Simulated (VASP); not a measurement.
# InAs in VASP: further runs

Runs on InAs. Level: PBE+D3(BJ). Tasks: single point.

All numbers are computed with VASP 6.6.1; they aren't measurements. Logs are shortened: lines on timing, memory, paths and dates and some standing lists are left out, and cuts for length are marked.

## Step 1: The cell of the first run

The cell holds a slab with vacuum, 2 atoms: a = 4.429 Å, b = 4.429 Å, c = 28.000 Å, α = 90.00°, β = 90.00°, γ = 120.00°.

## Step 2: Single point, PBE+D3(BJ)

Input file INCAR:

```
ALGO     = Normal         # electronic algorithm
DIPOL    = 0.5 0.5 0.500
EDIFF    = 1E-6           # SCF threshold, eV
ENCUT    = 400            # plane-wave cutoff, eV
GGA      = PE             # functional
GGA_COMPAT= False        
IDIPOL   = 3            
ISIF     = 2              # what is computed and relaxed
ISMEAR   = 0              # smearing method
IVDW     = 12             # dispersion correction
LASPH    = True           # aspherical terms in the spheres
LCHARG   = False          # write CHGCAR
LDIPOL   = True         
LREAL    = False          # projectors in reciprocal space
LWAVE    = False          # write WAVECAR
NBANDS   = 16             # bands
NELM     = 120            # most SCF steps
NELMDL   = -8           
PREC     = Accurate       # precision mode
SIGMA    = 0.01           # smearing width, eV
```

Input file KPOINTS:

```
k-points
0
Gamma
  9 9 1
```

Input file POSCAR:

```
InAs
1.0
    4.4293168774      0.0000000000      0.0000000000
   -2.2146584387      3.8359009372      0.0000000000
    0.0000000000      0.0000000000     28.0000000000
In As
1 1
Direct
    0.3333333333      0.6666666667      0.5093214286
    0.6666666667      0.3333333333      0.4906785714
```

Potentials or basis: VASP PAW PBE potentials, release 64 (In_d, As).

Started as:

```bash
> cat potpaw_PBE.64/In_d/POTCAR potpaw_PBE.64/As/POTCAR > POTCAR
> mpirun -np 1 vasp_std > vasp.out
```

OUTCAR:

```text
EDIFF = 1E-6
   ENCUT = 400
   GGA = PE
   ISIF = 2
   ISMEAR = 0
   IVDW = 12
   LASPH = True
   LREAL = False
   NELM = 120
   NELMDL = -8
   PREC = Accurate
 IVDW          = 12

 ion  position               nearest neighbor table
   1  0.333  0.667  0.509-   2 2.61   2 2.61   2 2.61
   2  0.667  0.333  0.491-   1 2.61   1 2.61   1 2.61

  LATTYP: Found a hexagonal cell.
 ALAT       =     4.4293168774
 C/A-ratio  =     6.3215165623

  Lattice vectors:

 A1 = (   4.4293168774,   0.0000000000,   0.0000000000)
 A2 = (  -2.2146584387,   3.8359009372,   0.0000000000)
 A3 = (   0.0000000000,   0.0000000000,  28.0000000000)

Analysis of symmetry for initial positions (statically):
=====================================================================
 Subroutine PRICEL returns:
 Original cell was already a primitive cell.

 Routine SETGRP: Setting up the symmetry group for a
 hexagonal supercell.

 Subroutine GETGRP returns: Found  6 space group operations
 (whereof  6 operations were pure point group operations)
 out of a pool of 24 trial point group operations.

The static configuration has the point symmetry C_3v.

Analysis of symmetry for dynamics (positions and initial velocities):
=====================================================================
 Subroutine PRICEL returns:
 Original cell was already a primitive cell.

 Routine SETGRP: Setting up the symmetry group for a
 hexagonal supercell.

 Subroutine GETGRP returns: Found  6 space group operations
 (whereof  6 operations were pure point group operations)
 out of a pool of 24 trial point group operations.

The dynamic configuration has the point symmetry C_3v.

 Subroutine INISYM returns: Found  6 space group operations
 (whereof  6 operations are pure point group operations),
 and found     1 'primitive' translations

----------------------------------------------------------------------------------------

                                     Primitive cell

  volume of cell :     475.7318

  direct lattice vectors                    reciprocal lattice vectors
     4.429316877  0.000000000  0.000000000     0.225768449  0.130347475  0.000000000
    -2.214658439  3.835900937  0.000000000     0.000000000  0.260694949  0.000000000
     0.000000000  0.000000000 28.000000000     0.000000000  0.000000000  0.035714286

  length of vectors
     4.429316877  4.429316877 28.000000000     0.260694949  0.260694949  0.035714286

  position of ions in fractional coordinates (direct lattice)
     0.333333333  0.666666667  0.509321429
     0.666666667  0.333333333  0.490678571

  ion indices of the primitive-cell ions
   primitive index   ion index
                 1           1
                 2           2

----------------------------------------------------------------------------------------

 KPOINTS: k-points

Automatic generation of k-mesh.
 Grid dimensions read from file:
 generate k-points for:    9    9    1

 Generating k-lattice:

  Cartesian coordinates                     Fractional coordinates (reciprocal lattice)
     0.025085383  0.014483053  0.000000000     0.111111111  0.000000000  0.000000000
     0.000000000  0.028966105  0.000000000     0.000000000  0.111111111  0.000000000
     0.000000000  0.000000000  0.035714286     0.000000000  0.000000000  1.000000000

  Length of vectors
     0.028966105  0.028966105  0.035714286

  Shift w.r.t. Gamma in fractional coordinates (k-lattice)
     0.000000000  0.000000000  0.000000000

 Subroutine IBZKPT returns following result:
 ===========================================

 Found     12 irreducible k-points:

 Following reciprocal coordinates:
            Coordinates               Weight
  0.000000  0.000000  0.000000      1.000000
  0.111111  0.000000  0.000000      6.000000
  0.222222  0.000000  0.000000      6.000000
  0.333333 -0.000000  0.000000      6.000000
  0.444444  0.000000  0.000000      6.000000
  0.111111  0.111111  0.000000      6.000000
  0.222222  0.111111  0.000000     12.000000
  0.333333  0.111111  0.000000     12.000000
  0.444444  0.111111  0.000000      6.000000
  0.222222  0.222222  0.000000      6.000000
  0.333333  0.222222  0.000000     12.000000
  0.333333  0.333333  0.000000      2.000000
   k-points           NKPTS =     12   k-points in BZ     NKDIM =     12   number of bands    NBANDS=     16
   number of dos      NEDOS =    301   number of ions     NIONS =      2
   total plane-waves  NPLWV = 172800
   dimension x,y,z NGX =    30 NGY =   30 NGZ =  192
   dimension x,y,z NGXF=    60 NGYF=   60 NGZF=  384
   ions per type =               1   1
   NGX,Y,Z   is equivalent  to a cutoff of  11.26, 11.26, 11.40 a.u.
   NGXF,Y,Z  is equivalent  to a cutoff of  22.52, 22.52, 22.80 a.u.
 SYSTEM =  unknown system
   PREC   = accura    normal or accurate (medium, high low for compatibility)
   ISTART =      0    job   : 0-new  1-cont  2-samecut
   ICHARG =      2    charge: 1-file 2-atom 10-const
   ISPIN  =      1    spin polarized calculation?
   LNONCOLLINEAR =      F non collinear calculations
   LSORBIT =      F    spin-orbit coupling
   LASPH  =      T    aspherical Exc in radial PAW
   ENCUT  =  400.0 eV  29.40 Ry    5.42 a.u.   7.22  7.22 45.66*2*pi/ulx,y,z
   NELM   =    120;   NELMIN=  2; NELMDL= -8     # of ELM steps
   EDIFF  = 0.1E-05   stopping-criterion for ELM
   LREAL  =      F    real-space projection
   EDIFFG = 0.1E-04   stopping-criterion for IOM
   NSW    =      0    number of steps for IOM
   IBRION =     -1    ionic relax: 0-MD 1-quasi-New 2-CG
   NFREE  =      0    steps in history (QN), initial steepest desc. (CG)
   ISIF   =      2    stress and relaxation
   ISYM   =      2    0-nonsym 1-usesym 2-fastsym
   POTIM  = 0.5000    time-step for ionic-motion
   TEBEG  =    0.0;   TEEND  =   0.0 temperature during run
   PSTRESS=    0.0 pullay stress
   NELECT =      18.0000    total number of electrons
   NUPDOWN=      -1.0000    fix difference up-down
   EMIN   =  10.00;   EMAX   =-10.00  energy-range for DOS
   EFERMI =   0.00;   METHOD = LEGACY
   ISMEAR =     0;   SIGMA  =   0.01  broadening in eV -4-tet -1-fermi 0-gaus
   EFERMI_NEDOS =   21; number of points for ismear=-14 and -15
   IALGO  =     38    algorithm
   IMIX   =      4    mixing-type and parameters
     AMIX     =   0.40;   BMIX     =  1.00
     AMIX_MAG =   1.60;   BMIX_MAG =  1.00
  volume/ion in A,a.u.               =     237.87      1605.20
  Fermi-wavevector in a.u.,A,eV,Ry     =   0.549598  1.038589  4.109744  0.302058
  Thomas-Fermi vector in A             =   1.580798
   LORBIT       =      0    0 simple, 1 ext, 2 COOP (PROOUT), +10 PAW based schemes
   GGA     = PE    functional components
   LHFCALC =     F    Hartree Fock is set to
   AEXX    =    0.0000 exact exchange contribution
   IVDW    =    12    specifies the selected vdW correction
   LEPSILON=     F    determine dielectric tensor
   LRPA    =     F    only Hartree local field effects (RPA)
 non-spin polarized calculation
 Gauss-broadening in eV      SIGMA  =   0.01
  energy-cutoff  :      400.00
  volume of cell :      475.73
 maximum number of plane-waves:      8673
 NGX is ok and might be reduce to    30
   NGX = 15   NGY = 15   NGZ = 91

 dipolmoment           0.000000      0.000000      0.000003 electrons x Angstroem

 number of electron      17.9999998 magnetization

 dipolmoment           0.000000      0.000000     -0.067575 electrons x Angstroem

 Free energy of the ion-electron system (eV)
  ---------------------------------------------------
  ext. energy  EPLUGINS =         0.00000000
  ---------------------------------------------------
  free energy    TOTEN  =        -6.89520292 eV

  energy without entropy =       -6.89520292  energy(sigma->0) =       -6.89520292

 E-fermi :  -3.8754     XC(G=0):  -1.5457

 val. band max:       -3.9499353014   @ k =   0.3333   0.3333   0.0000
 cond. band min:      -3.7198916265   @ k =   0.0000   0.0000   0.0000
 fundamental gap:      0.2300436750
 Fermi energy:        -3.8753581726

 k-point     1 :       0.0000    0.0000    0.0000
  band No.  band energies     occupation
      1     -18.2072      2.00000
      2     -18.0847      2.00000
      3     -18.0847      2.00000
      4     -18.0194      2.00000
      5     -18.0194      2.00000
      6     -14.3494      2.00000
[... 8 lines left out ...]
     15       1.0231      0.00000
     16       1.2980      0.00000

 k-point     2 :       0.1111    0.0000    0.0000
  band No.  band energies     occupation
      1     -18.2035      2.00000
      2     -18.0888      2.00000
      3     -18.0819      2.00000
      4     -18.0211      2.00000
      5     -18.0166      2.00000
      6     -14.2642      2.00000
[... 8 lines left out ...]
     15       1.1489      0.00000
     16       1.3492      0.00000

 k-point     3 :       0.2222    0.0000    0.0000
  band No.  band energies     occupation
      1     -18.1961      2.00000
      2     -18.0977      2.00000
      3     -18.0763      2.00000
      4     -18.0255      2.00000
      5     -18.0080      2.00000
      6     -14.0252      2.00000
[... 8 lines left out ...]
     15       1.6316      0.00000
     16       2.0424      0.00000

 k-point     4 :       0.3333   -0.0000    0.0000
  band No.  band energies     occupation
      1     -18.1918      2.00000
      2     -18.1040      2.00000
      3     -18.0720      2.00000
      4     -18.0301      2.00000
      5     -17.9960      2.00000
      6     -13.6971      2.00000
[... 8 lines left out ...]
     15       2.4697      0.00000
     16       2.7565      0.00000

 k-point     5 :       0.4444    0.0000    0.0000
  band No.  band energies     occupation
      1     -18.1920      2.00000
      2     -18.1055      2.00000
      3     -18.0702      2.00000
      4     -18.0330      2.00000
      5     -17.9871      2.00000
      6     -13.4314      2.00000
[... 8 lines left out ...]
     15       3.0862      0.00000
     16       3.4339      0.00000

 k-point     6 :       0.1111    0.1111    0.0000
  band No.  band energies     occupation
      1     -18.1977      2.00000
      2     -18.0955      2.00000
      3     -18.0778      2.00000
      4     -18.0240      2.00000
      5     -18.0111      2.00000
      6     -14.1016      2.00000
[... 8 lines left out ...]
     15       1.4751      0.00000
     16       1.9252      0.00000

 k-point     7 :       0.2222    0.1111    0.0000
  band No.  band energies     occupation
      1     -18.1908      2.00000
      2     -18.1036      2.00000
      3     -18.0736      2.00000
      4     -18.0280      2.00000
      5     -18.0012      2.00000
      6     -13.8137      2.00000
[... 8 lines left out ...]
     15       1.9446      0.00000
     16       2.5192      0.00000

 k-point     8 :       0.3333    0.1111    0.0000
  band No.  band energies     occupation
      1     -18.1878      2.00000
      2     -18.1074      2.00000
      3     -18.0715      2.00000
      4     -18.0314      2.00000
      5     -17.9914      2.00000
      6     -13.5022      2.00000
[... 8 lines left out ...]
     15       2.7182      0.00000
     16       2.9198      0.00000

 k-point     9 :       0.4444    0.1111    0.0000
  band No.  band energies     occupation
      1     -18.1876      2.00000
      2     -18.1078      2.00000
      3     -18.0710      2.00000
      4     -18.0326      2.00000
      5     -17.9874      2.00000
      6     -13.3560      2.00000
[... 8 lines left out ...]
     15       3.3771      0.00000
     16       3.4331      0.00000

 k-point    10 :       0.2222    0.2222    0.0000
  band No.  band energies     occupation
      1     -18.1836      2.00000
      2     -18.1097      2.00000
      3     -18.0726      2.00000
      4     -18.0301      2.00000
      5     -17.9944      2.00000
      6     -13.5310      2.00000
[... 8 lines left out ...]
     15       2.3998      0.00000
     16       2.6890      0.00000

 k-point    11 :       0.3333    0.2222    0.0000
  band No.  band energies     occupation
      1     -18.1786      2.00000
      2     -18.1127      2.00000
      3     -18.0727      2.00000
      4     -18.0313      2.00000
      5     -17.9907      2.00000
      6     -13.3108      2.00000
[... 8 lines left out ...]
     15       3.2062      0.00000
     16       3.3266      0.00000

 k-point    12 :       0.3333    0.3333    0.0000
  band No.  band energies     occupation
      1     -18.1731      2.00000
      2     -18.1160      2.00000
      3     -18.0735      2.00000
      4     -18.0309      2.00000
      5     -17.9913      2.00000
      6     -13.2290      2.00000
[... 8 lines left out ...]
     15       3.2222      0.00000
     16       3.4143      0.00000

------------------------ aborting loop because EDIFF is reached ----------------------------------------

 vacuum level on the upper side and lower side of the slab       (xc-potential included)        -0.358         0.347

 Edisp (eV)   -0.25397

 E8    (eV) :    -0.1250

  FORCE on cell =-STRESS in cart. coord.  units (eV):
  Direction    XX          YY          ZZ          XY          YZ          ZX
  --------------------------------------------------------------------------------------
  -------------------------------------------------------------------------------------
  Total      -0.90210    -0.90210     0.07349     0.00000     0.00000    -0.00000
  in kB      -3.03812    -3.03812     0.24749     0.00000     0.00000    -0.00000
  external pressure =       -1.94 kB  Pullay stress =        0.00 kB

 VOLUME and BASIS-vectors are now :
 -----------------------------------------------------------------------------
  energy-cutoff  :      400.00
  volume of cell :      475.73
      direct lattice vectors                 reciprocal lattice vectors
     4.429316877  0.000000000  0.000000000     0.225768449  0.130347475  0.000000000
    -2.214658439  3.835900937  0.000000000     0.000000000  0.260694949  0.000000000
     0.000000000  0.000000000 28.000000000     0.000000000  0.000000000  0.035714286

 POSITION                                       TOTAL-FORCE (eV/Angst)
 -----------------------------------------------------------------------------------
     -0.00000      2.55727     14.26100        -0.000000      0.000000      0.181398
      2.21466      1.27863     13.73900         0.000000     -0.000000     -0.181398
 -----------------------------------------------------------------------------------
    total drift:                                0.000000     -0.000000     -0.000421

  FREE ENERGIE OF THE ION-ELECTRON SYSTEM (eV)
  ---------------------------------------------------
  free  energy   TOTEN  =        -7.1491734232 eV

  energy  without entropy=       -7.1491734232  energy(sigma->0) =       -7.14917342

 vacuum level on the upper side and lower side of the slab         0.703         1.423
```

Wall time 1.7 min (1 thread of Intel Xeon 8481C, shared host); peak memory 0.47 GiB.

What came out:

* Free energy: -7.1492 eV
* Largest force: 0.181 eV/Å
* Band gap on the k mesh: 0.23 eV (least direct gap 0.53 eV)
* Dispersion energy per atom: -0.127 eV

Forces on the atoms (eV/Å):
```
In   0.000  0.000  0.181
As   0.000  0.000 -0.181
```

Levels at points of the mesh, in eV from the valence-band top:
| k point | band 7 | band 8 | band 9 | band 10 | band 11 | band 12 |
| --- | --- | --- | --- | --- | --- | --- |
| (0.00, 0.00, 0.00) | -2.07 | -0.30 | -0.30 | 0.23 | 3.44 | 4.68 |

Caveat: semilocal functionals underestimate gaps, and a narrow one can read as zero; spin-orbit coupling is left out, which moves the levels of the heavy elements.

## Step 3: Single point, PBE+D3(BJ)

Input file INCAR:

```
PREC     = Accurate       # precision mode
ENCUT    = 400            # plane-wave cutoff, eV
EDIFF    = 1E-6           # SCF threshold, eV
ISMEAR   = 0              # smearing method
SIGMA    = 0.1            # smearing width, eV
LREAL    = F              # projectors in reciprocal space
LASPH    = T              # aspherical terms in the spheres
NELM     = 120            # most SCF steps
ALGO     = Normal         # electronic algorithm
ISIF     = 2              # what is computed and relaxed
LWAVE    = F              # write WAVECAR
LCHARG   = F              # write CHGCAR
LDIPOL   = T            
IDIPOL   = 3            
DIPOL    = 0.5 0.5 0.500
GGA      = PE             # functional
IVDW     = 12             # dispersion correction
NBANDS   = 16             # bands
GGA_COMPAT= F            
NELMDL   = -8
```

Input file KPOINTS:

```
Automatic mesh
0
Gamma
  6 6 1
```

POSCAR is that of step 2.

Potentials or basis: VASP PAW PBE potentials, release 64 (In_d, As).

Started as:

```bash
> cat potpaw_PBE.64/In_d/POTCAR potpaw_PBE.64/As/POTCAR > POTCAR
> mpirun -np 1 vasp_std > vasp.out
```

Wall time 77 s (1 thread of Intel Xeon 8481C, shared host); peak memory 0.45 GiB.

The run converged. Its results:

```
Free energy                : -7.1364 eV
Largest force              : 0.188 eV/Å
Band gap on the k mesh     : 0.23 eV (least direct gap 0.52 eV)
Dispersion energy per atom : -0.127 eV
```

Forces on the atoms (eV/Å):
```
In   0.000  0.000  0.188
As   0.000  0.000 -0.188
```

Levels at points of the mesh, in eV from the valence-band top:
```tsv
k point	band 7	band 8	band 9	band 10	band 11	band 12
(0.00, 0.00, 0.00)	-2.07	-0.29	-0.29	0.23	3.44	4.69
(0.50, 0.00, 0.00)	-5.11	-1.47	-0.37	1.68	2.50	5.89
```

Caveat: semilocal functionals underestimate gaps, and a narrow one can read as zero; spin-orbit coupling is left out, which moves the levels of the heavy elements.
